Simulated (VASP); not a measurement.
The system is ErC3.

```
Er C
1.0
     2.55731   -3.15577    0.00000
     2.55731    3.15577    0.00000
     0.00000    0.00000    4.10445
Er C
1 3
Direct
  0.00000 0.00000 0.50000
  0.50000 0.50000 0.50000
  0.12848 0.12848 0.00000
  0.87152 0.87152 0.00000
```

The cell was generated, and may not be a known phase.

```yaml
Program: VASP 6.6.1
Task: relaxation of cell and atoms
Functional: PBE
Potentials_or_basis: VASP PAW PBE potentials, release 64 (Er_3, C), 4f in core
Cutoff: 600 eV
k_mesh: 5 × 5 × 5
Occupations: gaussian, width 0.2 eV
Spin: no spin polarisation
```

At the start: pressure 11.1 GPa; volume 16.56 Å³/atom.

Problem. How do energy, volume and symmetry change on relaxing?

Solution. Over 19 steps the energy falls by 508.3 meV/atom and the volume is 15.06 Å³/atom (-9.1 %); space group Cmmm (No. 65, to 0.1 Å) before and after.

The path:
| step | energy change (eV) | largest force (eV/Å) | pressure (GPa) | volume (Å³) |
| --- | --- | --- | --- | --- |
| 1 | 0.0000 | 0.2974 | 11.08 | 66.25 |
| 2 | -1.1601 | 6.6325 | -2.98 | 75.47 |
| 3 | -1.6716 | 1.9849 | -3.32 | 71.98 |
| 4 | -1.4370 | 5.3139 | -11.84 | 69.31 |
| 5 | -1.7352 | 0.9494 | -6.30 | 71.23 |
| 6 | -1.9196 | 0.5005 | -3.87 | 66.14 |
| 7 | -1.9817 | 0.0844 | -1.16 | 62.51 |
| 8 | -1.9846 | 0.0435 | -0.18 | 61.49 |
| 9 | -2.0005 | 0.9157 | -0.50 | 60.40 |
| 10 | -2.0006 | 0.9591 | -0.49 | 60.35 |
| 11 | -2.0115 | 0.5878 | 0.43 | 59.86 |
| 12 | -2.0173 | 0.0841 | 1.74 | 59.22 |
| 13 | -2.0174 | 0.0345 | 1.84 | 59.16 |
| 14 | -2.0214 | 0.0921 | 1.57 | 59.30 |
| 15 | -2.0292 | 0.2497 | 0.78 | 59.70 |
| 16 | -2.0297 | 0.5096 | -0.53 | 60.48 |
| 17 | -2.0317 | 0.3921 | 0.04 | 60.13 |
| 18 | -2.0311 | 0.4918 | 0.82 | 60.37 |
| 19 | -2.0332 | 0.0066 | 0.39 | 60.24 |

Final structure:
```
CELL_PARAMETERS angstrom
2.38460 -2.65438 0.00000
2.38460 2.65438 0.00000
0.00000 0.00000 4.75855
ATOMIC_POSITIONS crystal
Er 0.00000 0.00000 0.50000
C 0.50000 0.50000 0.50000
C 0.13444 0.13444 0.00000
C 0.86556 0.86556 0.00000
```

Caveat: a cell axis changed by over 15 % at a fixed basis, so the end point is rough; an odd number of electrons without spin polarisation forces a metal; a magnetic or distorted state may lie lower.

Cost: the PBE cell relaxation behind this (4 atoms in its input) took 4.1 min (wall time) on one MPI rank of AMD EPYC 9R45 (Zen 5). Command: `mpirun -np 1 vasp_std > vasp.out`. The host was shared with other jobs, which can slow a run.
